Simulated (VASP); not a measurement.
A run of VASP 6.6.1 is set up as follows.

POSCAR

```
H13O6F
1.0
    6.1745050000      0.0000000000      0.0000000000
    0.0000000000      6.1745050000      0.0000000000
    0.0000000000      0.0000000000      6.1745050000
O H F
6 13 1
Direct
    0.2373307658      1.1126397987      0.5836581232
    0.4839092364      0.3456471409      0.8195474779
    0.4784189178      0.0527005809      0.1955622354
    0.6290868661      0.4718434919      0.2597617137
    0.8239041024      0.5786698691      0.9419702470
    0.2244228485      0.7261310826      0.9824269314
    0.1151023442      1.2071089099      0.5338727558
    0.3141466401      1.0693326833      0.4629844822
    0.3999834805      0.2946956882      0.6913428688
    0.4356624539      0.2365533755      0.9267949415
    0.6310141461      0.0294922427      0.2276781702
    0.4468860257     -0.0711474037      0.1094338736
    0.7350710705      0.5313138462      0.1285609130
    0.5248679854      0.3560771268      0.2353387033
    0.9773576991      0.6282608889      0.9669115176
    0.7707500439      0.4982261736      0.8111257502
    0.3241717352      0.6043885299      0.9666199963
    0.2123732996      0.8031898913      0.8463188547
    0.7859415451      0.3058058905      0.3209811961
    0.8743372951      0.1692605318      0.3551053890
```

File INCAR.step1:

```
ALGO = Normal ; EDIFF = 1E-4
ENCUT = 520 ; GGA = PE
ISMEAR = -1 ; LASPH = True
LCHARG = False ; LREAL = Auto
LWAVE = True ; NBANDS = 44
NELM = 80 ; PREC = Accurate
SIGMA = 0.02
```

File INCAR.step2:

```
ALGO = Normal ; EDIFF = 1E-7
ENCUT = 520 ; ISIF = 2
ISMEAR = -1 ; ISTART = 1
IVDW = 12 ; LASPH = True
LCHARG = False ; LMIXTAU = True
LREAL = Auto ; LWAVE = False
METAGGA = R2SCAN ; NBANDS = 44
NELM = 80 ; PREC = Accurate
SIGMA = 0.02 ; VDW_A1 = 0.49484001
VDW_A2 = 5.73083694 ; VDW_S6 = 1.0
VDW_S8 = 0.78981345
```

Contents of KPOINTS:

```
k-points
0
Gamma
  1 1 1
```

Potentials or basis: VASP PAW PBE potentials, release 64 (O, H, F).

Run with:

```bash
$ cat potpaw_PBE.64/O/POTCAR potpaw_PBE.64/H/POTCAR potpaw_PBE.64/F/POTCAR > POTCAR
$ cp INCAR.step1 INCAR
$ mpirun -np 1 vasp_gam > vasp.out
$ cp INCAR.step2 INCAR
$ mpirun -np 1 vasp_gam > vasp.out
```

Q: Estimate the dispersion energy per atom.

A: -0.014 eV.

Q: Predict the largest force.

A: 3.624 eV/Å.

Q: What does it give for the pressure?

A: -0.4 GPa.

Stress tensor (GPa, compression positive):
```
-0.81  0.72 -0.70
 0.72 -1.32  1.23
-0.70  1.23  1.01
```

Caveat: the k points lie up to 1.02 Å⁻¹ apart, too coarse for converged energies, forces and pressures; the atoms stand as in a frame of molecular dynamics; the PAW data sets were made with another functional, which shifts forces and pressure a little.

Time and hardware: the r2SCAN+D3(BJ) single point behind this (20 atoms in its input) took 2 min on one MPI rank of Intel Xeon Platinum 8375C (Ice Lake). The host was shared with other jobs.
